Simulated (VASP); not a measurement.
# PtC2 (P-4m2) in VASP: further runs, part 2 of 2

VASP 6.6.1. The steps go on from the part before.

**5. Single point, PBE (atoms taken out)**

Contents of INCAR:

```
SYSTEM = PtC2
ALGO = Normal
EDIFF = 1E-7
ENCUT = 520
GGA = PE
ISIF = 2
ISMEAR = 0
LASPH = .True.
LCHARG = .True.
LELF = .True.
LREAL = .False.
LVHAR = .True.
LWAVE = .False.
NBANDS = 16
NELM = 60
PREC = Accurate
SIGMA = 0.1
```

Contents of KPOINTS:

```
k-points
0
Gamma
  14 14 10
  0 0 0
```

Contents of POSCAR:

```
PtC2
1.0
    3.1774724868      0.0000000000      0.0000000000
    0.0000000000      3.1774724868      0.0000000000
    0.0000000000      0.0000000000      4.9146874854
Pt C
1 2
Direct
    0.0000000000      0.0000000000      0.0000000000
    0.5000000000      0.0000000000      0.2277578613
    0.0000000000      0.5000000000      0.7722421387
```

Potentials or basis: VASP PAW PBE potentials, release 64 (Pt, C).

Command:

```sh
$ cat potpaw_PBE.64/Pt/POTCAR potpaw_PBE.64/C/POTCAR > POTCAR
$ mpirun -np 1 vasp_std > vasp.out
```

OUTCAR:

```text
SYSTEM = PtC2
   EDIFF = 1E-7
   ENCUT = 520
   GGA = PE
   ISIF = 2
   ISMEAR = 0
   LASPH = .True.
   LREAL = .False.
   NELM = 60
   PREC = Accurate

 ion  position               nearest neighbor table
   1  0.000  0.000  0.000-   2 1.94   3 1.94   3 1.94   2 1.94
   2  0.500  0.000  0.228-   1 1.94   1 1.94
   3  0.000  0.500  0.772-   1 1.94   1 1.94

  LATTYP: Found a simple tetragonal cell.
 ALAT       =     3.1774724868
 C/A-ratio  =     1.5467285730

  Lattice vectors:

 A1 = (   3.1774724868,   0.0000000000,   0.0000000000)
 A2 = (   0.0000000000,   3.1774724868,   0.0000000000)
 A3 = (   0.0000000000,   0.0000000000,   4.9146874854)

Analysis of symmetry for initial positions (statically):
=====================================================================
 Subroutine PRICEL returns:
 Original cell was already a primitive cell.

 Routine SETGRP: Setting up the symmetry group for a
 simple tetragonal supercell.

 Subroutine GETGRP returns: Found  8 space group operations
 (whereof  8 operations were pure point group operations)
 out of a pool of 16 trial point group operations.

The static configuration has the point symmetry D_2d.

Analysis of symmetry for dynamics (positions and initial velocities):
=====================================================================
 Subroutine PRICEL returns:
 Original cell was already a primitive cell.

 Routine SETGRP: Setting up the symmetry group for a
 simple tetragonal supercell.

 Subroutine GETGRP returns: Found  8 space group operations
 (whereof  8 operations were pure point group operations)
 out of a pool of 16 trial point group operations.

The dynamic configuration has the point symmetry D_2d.

 Subroutine INISYM returns: Found  8 space group operations
 (whereof  8 operations are pure point group operations),
 and found     1 'primitive' translations

----------------------------------------------------------------------------------------
[... 116 lines left out ...]
  volume/ion in A,a.u.               =      16.54       111.62
  Fermi-wavevector in a.u.,A,eV,Ry     =   1.167560  2.206368 18.547409  1.363196
  Thomas-Fermi vector in A             =   2.304058
   LORBIT       =      0    0 simple, 1 ext, 2 COOP (PROOUT), +10 PAW based schemes
   GGA     = PE    functional components
   LHFCALC =     F    Hartree Fock is set to
   AEXX    =    0.0000 exact exchange contribution
   IVDW    =     0    specifies the selected vdW correction
   LEPSILON=     F    determine dielectric tensor
   LRPA    =     F    only Hartree local field effects (RPA)
 non-spin polarized calculation
 Gauss-broadening in eV      SIGMA  =   0.10
  energy-cutoff  :      520.00
  volume of cell :       49.62
 maximum number of plane-waves:      1376
 NGX is ok and might be reduce to    24

 number of electron      18.0000001 magnetization

 Free energy of the ion-electron system (eV)
  ---------------------------------------------------
  ext. energy  EPLUGINS =         0.00000000
  ---------------------------------------------------
  free energy    TOTEN  =       -17.53356135 eV

  energy without entropy =      -17.52586941  energy(sigma->0) =      -17.52971538

 E-fermi :   3.4471     XC(G=0):  -9.7278

 val. band max:        3.4463947877   @ k =   0.0714   0.0714   0.3000
 cond. band min:       3.4524224605   @ k =   0.2143   0.1429   0.4000
 fundamental gap:      0.0060276727
 Fermi energy:         3.4470507625

 k-point     1 :       0.0000    0.0000    0.0000
  band No.  band energies     occupation
      1      -9.5249      2.00000
      2      -7.8002      2.00000
      3      -3.1319      2.00000
      4      -3.1319      2.00000
      5      -2.9555      2.00000
      6      -1.5820      2.00000
[... 433 lines left out ...]
      3      -3.2606      2.00000
      4      -2.8863      2.00000
      5      -2.5698      2.00000
      6      -1.3844      2.00000
[... 8 lines left out ...]
     15      14.3546      0.00000
     16      15.1652      0.00000

 [... further k-points ...]

------------------------ aborting loop because EDIFF is reached ----------------------------------------

  FORCE on cell =-STRESS in cart. coord.  units (eV):
  Direction    XX          YY          ZZ          XY          YZ          ZX
  --------------------------------------------------------------------------------------
  -------------------------------------------------------------------------------------
  Total        0.0866307      0.0866307      0.1004708      0.0000000      0.0000000      0.0000000
  in kB        2.7971948      2.7971948      3.2440750      0.0000000      0.0000000      0.0000000
  external PRESSURE =       2.9461549 kB  Pullay stress =       0.0000000 kB

 VOLUME and BASIS-vectors are now :
 -----------------------------------------------------------------------------
  energy-cutoff  :      520.00
  volume of cell :       49.62
      direct lattice vectors                 reciprocal lattice vectors
     3.177472487  0.000000000  0.000000000     0.314715550  0.000000000  0.000000000
     0.000000000  3.177472487  0.000000000     0.000000000  0.314715550  0.000000000
     0.000000000  0.000000000  4.914687485     0.000000000  0.000000000  0.203471737

 POSITION                                       TOTAL-FORCE (eV/Angst)
 -----------------------------------------------------------------------------------
      0.00000      0.00000      0.00000        -0.000000      0.000000     -0.000000
      1.58874      0.00000      1.11936         0.000000     -0.000000      0.051515
      0.00000      1.58874      3.79533        -0.000000     -0.000000     -0.051515
 -----------------------------------------------------------------------------------
    total drift:                                0.000000      0.000000     -0.000000

  FREE ENERGIE OF THE ION-ELECTRON SYSTEM (eV)
  ---------------------------------------------------
  free  energy   TOTEN  =       -17.5335613536 eV

  energy  without entropy=      -17.5258694063  energy(sigma->0) =      -17.52971538
```

Wall time 49 s (1 thread of Intel Xeon 6975P-C (Granite Rapids), shared host); peak memory 0.29 GiB.

What came out:

| Quantity | Value |
| --- | --- |
| Free energy | -17.5336 eV |
| Pressure | 0.3 GPa |
| Largest force | 0.052 eV/Å |
| Band gap on the k mesh | zero (bands 9 and 10 overlap by 1.45 eV) |

Forces on the atoms (eV/Å):
```
Pt   0.000  0.000  0.000
C    0.000  0.000  0.052
C    0.000  0.000 -0.052
```

Levels at points of the mesh, in eV from the Fermi level:
```csv
k point,band 7,band 8,band 9,band 10,band 11,band 12
"(0.00, 0.00, 0.00)",-3.87,-0.31,-0.04,-0.04,3.94,4.91
"(0.50, 0.00, 0.00)",-3.96,-2.75,-1.10,1.47,2.43,2.44
"(0.50, 0.50, 0.00)",-2.93,-2.44,-0.39,-0.25,-0.25,0.58
"(0.00, 0.00, 0.50)",-3.87,0.14,0.14,0.96,2.98,4.68
"(0.50, 0.00, 0.50)",-4.45,-3.23,-1.56,1.92,2.41,3.63
"(0.50, 0.50, 0.50)",-2.68,-2.41,-1.00,-0.56,-0.56,-0.11
```

Caveat: the cell differs from its parent crystal (atoms taken out); spin-orbit coupling is left out, which moves the levels of the heavy elements.

**6. Relaxation of cell and atoms, PBE (atoms taken out)**

Contents of INCAR:

```
PREC     = Accurate       # precision mode
ENCUT    = 600            # plane-wave cutoff, eV
EDIFF    = 1E-6           # SCF threshold, eV
ISMEAR   = 0              # smearing method
SIGMA    = 0.1            # smearing width, eV
LREAL    = F              # projectors in reciprocal space
LASPH    = T              # aspherical terms in the spheres
NELM     = 80             # most SCF steps
ALGO     = Normal         # electronic algorithm
ISIF     = 3              # what is computed and relaxed
LWAVE    = F              # write WAVECAR
LCHARG   = F              # write CHGCAR
GGA      = PE             # functional
IBRION   = 2              # ionic algorithm
NSW      = 100            # ionic steps
EDIFFG   = -0.01          # ionic threshold
```

Contents of KPOINTS:

```
Automatic mesh
0
Gamma
  14 14 10
```

Contents of POSCAR:

```
PtC2
1.0
    3.2000348947      0.0000000000      0.0000000000
    0.0000000000      3.2000348947      0.0000000000
    0.0000000000      0.0000000000      4.8817277547
Pt C
1 2
Direct
    0.0000000000      0.0000000000      0.0000000000
    0.5000000000      0.0000000000      0.2258013243
    0.0000000000      0.5000000000      0.7741986757
```

Potentials or basis: VASP PAW PBE potentials, release 64 (Pt, C).

Command:

```sh
$ cat potpaw_PBE.64/Pt/POTCAR potpaw_PBE.64/C/POTCAR > POTCAR
$ mpirun -np 1 vasp_std > vasp.out
```

OUTCAR:

```text
PREC = Accurate
   ENCUT = 600
   EDIFF = 1E-6
   ISMEAR = 0
   LREAL = F
   LASPH = T
   NELM = 80
   ISIF = 3
   GGA = PE
   IBRION = 2
   NSW = 100
   EDIFFG = -0.01

 ion  position               nearest neighbor table
   1  0.000  0.000  0.000-   2 1.94   3 1.94   3 1.94   2 1.94
   2  0.500  0.000  0.226-   1 1.94   1 1.94
   3  0.000  0.500  0.774-   1 1.94   1 1.94

  LATTYP: Found a simple tetragonal cell.
 ALAT       =     3.2000348947
 C/A-ratio  =     1.5255232881

  Lattice vectors:

 A1 = (   3.2000348947,   0.0000000000,   0.0000000000)
 A2 = (   0.0000000000,   3.2000348947,   0.0000000000)
 A3 = (   0.0000000000,   0.0000000000,   4.8817277547)

Analysis of symmetry for initial positions (statically):
=====================================================================
 Subroutine PRICEL returns:
 Original cell was already a primitive cell.

 Routine SETGRP: Setting up the symmetry group for a
 simple tetragonal supercell.

 Subroutine GETGRP returns: Found  8 space group operations
 (whereof  8 operations were pure point group operations)
 out of a pool of 16 trial point group operations.

The static configuration has the point symmetry D_2d.
[... 385 lines left out ...]
--------------------------------------- Ionic step        7  -------------------------------------------

 number of electron      18.0000001 magnetization

 Free energy of the ion-electron system (eV)
  ---------------------------------------------------
  ext. energy  EPLUGINS =         0.00000000
  ---------------------------------------------------
  free energy    TOTEN  =       -17.53460323 eV

  energy without entropy =      -17.52700830  energy(sigma->0) =      -17.53080576

 E-fermi :   3.4483     XC(G=0):  -9.7324

 val. band max:        3.4470573010   @ k =   0.2143   0.1429   0.4000
 cond. band min:       3.4508052544   @ k =   0.4286   0.4286   0.2000
 fundamental gap:      0.0037479534
 Fermi energy:         3.4483437261

 k-point     1 :       0.0000    0.0000    0.0000
  band No.  band energies     occupation
      1      -9.5140      2.00000
      2      -7.7835      2.00000
      3      -3.1102      2.00000
      4      -3.1102      2.00000
      5      -2.9509      2.00000
      6      -1.5926      2.00000
      7      -0.4039      2.00000
      8       3.1109      2.00000
      9       3.4179      1.33311
     10       3.4179      1.33311
     11       7.3543      0.00000
     12       8.3482      0.00000
     13       8.3482      0.00000
[... 354 lines left out ...]
  band No.  band energies     occupation
      1      -8.0385      2.00000
      2      -7.4797      2.00000
      3      -3.2493      2.00000
      4      -2.8593      2.00000
      5      -2.5559      2.00000
      6      -1.3605      2.00000
      7       0.5749      2.00000
      8       1.0844      2.00000
      9       2.7559      2.00000
     10       4.3787      0.00000
     11       4.9419      0.00000
     12       5.8446      0.00000
     13       6.4952      0.00000

 [... further k-points ...]

------------------------ aborting loop because EDIFF is reached ----------------------------------------

  FORCE on cell =-STRESS in cart. coord.  units (eV):
  Direction    XX          YY          ZZ          XY          YZ          ZX
  --------------------------------------------------------------------------------------
  -------------------------------------------------------------------------------------
  Total        0.0032955      0.0032955     -0.0061100      0.0000000     -0.0000000      0.0000000
  in kB        0.1064354      0.1064354     -0.1973332      0.0000000     -0.0000000      0.0000000
  external PRESSURE =       0.0051792 kB  Pullay stress =       0.0000000 kB
[... 18 lines left out ...]
  FREE ENERGIE OF THE ION-ELECTRON SYSTEM (eV)
  ---------------------------------------------------
  free  energy   TOTEN  =       -17.5346032261 eV

  energy  without entropy=      -17.5270083011  energy(sigma->0) =      -17.53080576

 reached required accuracy - stopping structural energy minimisation
```

OSZICAR:

```text
N       E                     dE             d eps       ncg     rms          rms(c)
DAV:   1     0.875309764953E+02    0.87531E+02   -0.93842E+03  5632   0.138E+03
DAV:   2    -0.164767003687E+02   -0.10401E+03   -0.98068E+02  7200   0.249E+02
DAV:   3    -0.218969732249E+02   -0.54203E+01   -0.53044E+01  6388   0.574E+01
[... 55 lines left out ...]
DAV:   3    -0.175347333449E+02    0.13255E-02   -0.26885E-03  5616   0.627E-01    0.117E-01
DAV:   4    -0.175346085202E+02    0.12482E-03   -0.11013E-03  5681   0.225E-01    0.502E-02
DAV:   5    -0.175346042774E+02    0.42429E-05   -0.35658E-05  5696   0.524E-02    0.324E-02
DAV:   6    -0.175346032263E+02    0.10510E-05   -0.11568E-05  6026   0.302E-02    0.271E-03
DAV:   7    -0.175346032261E+02    0.21168E-09   -0.21901E-07  2808   0.486E-03
   7 F= -.17534603E+02 E0= -.17530806E+02  d E =-.730013E-04
```

Wall time 3.3 min (1 thread of Intel Xeon 6975P-C (Granite Rapids), shared host); peak memory 0.33 GiB.

What came out:

```yaml
Free_energy: -17.5346 eV
Relaxed_volume: 16.54 Å³/atom
Relaxed_cell: a = 3.174 Å, b = 3.174 Å, c = 4.923 Å, α = 90.00°, β = 90.00°, γ = 90.00°
Space_group_after_relaxing_to_0.1_Å: P-4m2 (No. 115)
Energy_gained_by_relaxing: 0.7 meV/atom
Ionic_steps: 7
Pressure_after_relaxing: 0.0 GPa
Largest_force_after_relaxing: 0.005 eV/Å
Band_gap_on_the_k_mesh: zero (bands 9 and 10 overlap by 1.45 eV)
```

Forces on the atoms (eV/Å):
```
Pt   0.000  0.000  0.000
C    0.000  0.000  0.005
C    0.000  0.000 -0.005
```

Step by step:
```tsv
step	energy change (eV)	largest force (eV/Å)	pressure (GPa)	volume (Å³)
1	0.0000	0.0548	-0.08	49.99
2	-0.0007	0.0399	-0.10	49.93
3	-0.0017	0.0061	-0.18	49.79
4	-0.0012	0.0720	-0.35	49.52
5	-0.0019	0.0205	-0.25	49.70
6	-0.0013	0.0873	0.76	49.32
7	-0.0020	0.0055	0.00	49.61
```

Final structure:
```
Pt C
1.0
     3.17443    0.00000    0.00000
     0.00000    3.17443    0.00000
     0.00000    0.00000    4.92288
Pt C
1 2
Direct
  0.00000 0.00000 0.00000
  0.50000 0.00000 0.22851
  0.00000 0.50000 0.77149
```

Caveat: the cell differs from its parent crystal (atoms taken out); spin-orbit coupling is left out, which moves the levels of the heavy elements.

**7. Overview**

```csv
task,cell,k mesh,cutoff (eV),gap on the mesh (eV),pressure (GPa),relaxed volume (Å³/atom),largest force (eV/Å)
single point,"a = 3.200, b = 3.200, c = 4.882 Å, 3 atoms, atomic positions A",6 × 6 × 4,520,none,0.4,-,0.04
single point,"a = 3.326, b = 3.326, c = 4.704 Å, 3 atoms, atomic positions B",6 × 6 × 4,520,none,-13.4,-,1.72
relaxation of cell and atoms,"relaxed from a = 3.326, b = 3.326, c = 4.704 Å, 3 atoms, atomic positions B",6 × 6 × 4,600,none,0.1,16.55,0.01
single point,"a = 3.177, b = 3.177, c = 4.915 Å, 3 atoms, atomic positions C",14 × 14 × 10,520,none,0.3,-,0.05
relaxation of cell and atoms,"relaxed from a = 3.200, b = 3.200, c = 4.882 Å, 3 atoms, atomic positions A",14 × 14 × 10,600,none,0.0,16.54,0.01
```

Alike in all rows: level PBE; potentials or basis VASP PAW PBE potentials, release 64 (Pt, C); no spin polarisation; smearing gaussian 0.1 eV.

Caveats: spin-orbit coupling is left out, which moves the levels of the heavy elements; the cell stands under tension (at least some runs); forces of over 1 eV/Å act on the atoms, so gaps and moduli don't describe the material at rest (at least some runs).

Absolute energies hang on the potentials; compare differences alone.

The gap in the log of VASP goes by the Fermi energy; the results here count the filled bands.